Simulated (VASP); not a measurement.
Input of a VASP 6.6.1 run:

INCAR

```
SYSTEM = Si62P
  PREC = Accurate
  ENCUT = 520
  EDIFF = 1E-6
  ISMEAR = 0
  SIGMA = 0.05
  LREAL = Auto
  LASPH = .TRUE.
  NELM = 150
  ALGO = Normal
  ISIF = 2
  LWAVE = .FALSE.
  LCHARG = .FALSE.
  ISPIN = 2
  MAGMOM = 0 0 0 0 0 0 0 0 0 0 0 0 0 0 0 0 0 0 0 0 0 0 0 0 0 0 0 0 0 0 0 0 0 0 0 0 0 0 0 0 0 0 0 0 0 0 0 0 0 0 0 0 0 0 0 0 0 0 0 0 0 0 0
  LORBIT = 11
  NELECT = 251.0
  NBANDS = 168
```

File KPOINTS:

```
Automatic mesh
0
G
  1 1 1
  0 0 0
```

POSCAR

```
Si62P
1.0
   10.8600000000      0.0000000000      0.0000000000
    0.0000000000     10.8600000000      0.0000000000
    0.0000000000      0.0000000000     10.8600000000
Si P
62 1
Direct
    0.4983271639     -0.0024379374     -0.0001194291
    0.6401279926      0.1204673112      0.1071838858
    0.8783941068      0.3782097606      0.1278049724
    0.7508462247     -0.0009320442      0.2485348987
    0.8741459484      0.1241080110      0.3754365562
   -0.0088463168      0.0084489871      0.0003674954
    0.1225415285      0.1266045120      0.1234493554
    0.2507722836      0.2500547882      0.0005458564
    0.3789408840      0.3731579190      0.1234080110
    0.5083191529      0.4922945672     -0.0018575506
    0.6254842541      0.6236118785      0.1241557090
    0.7489480663      0.7502372928     -0.0002480663
    0.8749004604      0.8751519337      0.1238254144
    0.2478285451     -0.0001932781      0.2502951197
    0.3793437385      0.1255772560      0.3695748619
    0.5109947514      0.2475005525      0.2391524862
    0.6259431860      0.3732984346      0.3726710866
    0.7509089319      0.5012661142      0.2509830571
    0.8754779006      0.6289198895      0.3790085635
    0.4990981584     -0.0015616022      0.4989591160
    0.6223216390      0.1254516575      0.6250072744
    0.7488815838      0.2493144567      0.5001453039
    0.8746976980      0.3728898711      0.6255815838
    0.7429512891      0.0164108656      0.7680556169
   -0.0018953959      0.4995084715     -0.0011074586
    0.1254370166      0.6238970534      0.1261330571
    0.2493253223      0.7501715470      0.0001946593
    0.3732469613      0.8743565378      0.1278182320
   -0.0021324125      0.2493519337      0.2497889503
    0.1254026703      0.3764681400      0.3743483425
    0.2524624309      0.4981751381      0.2484905157
    0.3745348066      0.6244684162      0.3749781768
    0.4998286372      0.7482925414      0.2496319521
    0.6239494475      0.8745388582      0.3747783610
   -0.0020581031      0.0013774401      0.5033168508
    0.1241341621      0.1261940147      0.6267870166
    0.2522467772      0.2504822284      0.4978622468
    0.3743565378      0.3775430018      0.6248204420
    0.5004892265      0.4986812155      0.4979595764
    0.6244998158      0.6233037753      0.6248872928
    0.7505328729      0.7560898711      0.5066270718
    0.8721967772      0.8872229282      0.6373828729
    0.2491163904      0.0003017495      0.7505213628
    0.3750892265      0.1243504604      0.8750467772
    0.4993729282      0.2498578269      0.7499027624
    0.6371314917      0.3610997238      0.8737748619
    0.7513467772      0.4974944751      0.7509453959
    0.8744927256      0.6257161142      0.8744710866
    0.0020848066      0.7502165746      0.2504195212
    0.1231227440      0.8760701657      0.3774895028
    0.0016974217      0.5003931860      0.5007626151
    0.1229925414      0.6274612339      0.6265471455
    0.2491679558      0.7497299263      0.4999953959
    0.3734939227      0.8745909761      0.6249629834
   -0.0014789134      0.2516214549      0.7522443831
    0.1235302947      0.3731465009      0.8766611418
    0.2482419890      0.5003570902      0.7496113260
    0.3769656538      0.6217917127      0.8754613260
    0.4989264273      0.7479080110      0.7477855433
    0.6214737569      0.8733003683      0.8753147330
   -0.0020219153      0.7537732044      0.7516982505
    0.1204815838      0.8804424494      0.8766092081
    0.7942500921      0.1712813996     -0.0682149171
```

Potentials or basis: VASP PAW LDA potentials, release 64 (Si, P).

Launch:

```sh
$ cat potpaw_LDA.64/Si/POTCAR potpaw_LDA.64/P/POTCAR > POTCAR
$ mpirun -np 1 vasp_gam > vasp.out
```

Q: Estimate the net moment.

A: 0.00 μB per cell.

Q: Estimate the largest force.

A: 0.034 eV/Å.

Forces in eV/Å, atoms in the order of the input:
```
Si  -0.009 -0.001  0.008
Si   0.005 -0.009 -0.017
Si   0.017  0.011  0.008
Si  -0.006  0.001  0.003
Si  -0.007  0.004  0.007
Si  -0.012  0.007 -0.006
Si  -0.006 -0.003 -0.006
Si   0.009 -0.004 -0.004
Si   0.006  0.000  0.000
Si   0.001  0.000  0.011
Si  -0.001 -0.004  0.001
Si   0.005 -0.004 -0.004
Si   0.009  0.003 -0.015
Si   0.006  0.005 -0.005
Si   0.001 -0.008 -0.008
Si   0.007  0.008 -0.009
Si   0.000 -0.002 -0.006
Si  -0.014  0.019  0.019
Si   0.005  0.012  0.011
Si   0.004  0.005 -0.011
Si  -0.003 -0.007 -0.006
Si   0.006 -0.003 -0.005
Si   0.008 -0.011  0.003
Si  -0.016 -0.011 -0.001
Si  -0.002  0.001  0.004
Si  -0.003  0.008  0.000
Si  -0.001  0.000  0.008
Si  -0.012  0.005 -0.001
Si  -0.005  0.005  0.000
Si  -0.004  0.002  0.009
Si   0.005 -0.003 -0.002
Si  -0.004  0.007  0.007
Si  -0.001  0.000  0.001
Si   0.002  0.003  0.006
Si  -0.003  0.001  0.010
Si   0.017 -0.011 -0.015
Si   0.012  0.009 -0.009
Si  -0.007 -0.001  0.008
Si   0.001 -0.003 -0.003
Si   0.007  0.000  0.005
Si  -0.010  0.003  0.005
Si   0.010  0.005  0.005
Si  -0.002 -0.003 -0.003
Si  -0.007  0.006  0.004
Si  -0.003  0.007  0.012
Si   0.008 -0.014  0.002
Si  -0.003 -0.007  0.007
Si  -0.006  0.008  0.003
Si  -0.002 -0.006 -0.007
Si  -0.003  0.002  0.001
Si  -0.002 -0.007 -0.008
Si  -0.002  0.001  0.001
Si   0.002 -0.008 -0.006
Si  -0.005 -0.003 -0.002
Si   0.011  0.007 -0.007
Si  -0.002 -0.004 -0.003
Si   0.010 -0.005  0.003
Si  -0.002 -0.001 -0.005
Si   0.003 -0.016 -0.001
Si  -0.004 -0.013 -0.008
Si  -0.002  0.009  0.001
Si   0.006 -0.003 -0.015
P   -0.014  0.009  0.030
```

Caveat: the k points lie up to 0.58 Å⁻¹ apart; the cell carries a net charge on a neutralising background, which shifts energy and pressure; no moment was typed at the start, so none could form.

Run time: the LDA single point behind this (63 atoms in its input) took 16 min (wall time) on one MPI rank of AMD EPYC 7R13. The host was shared, so the time is rough.
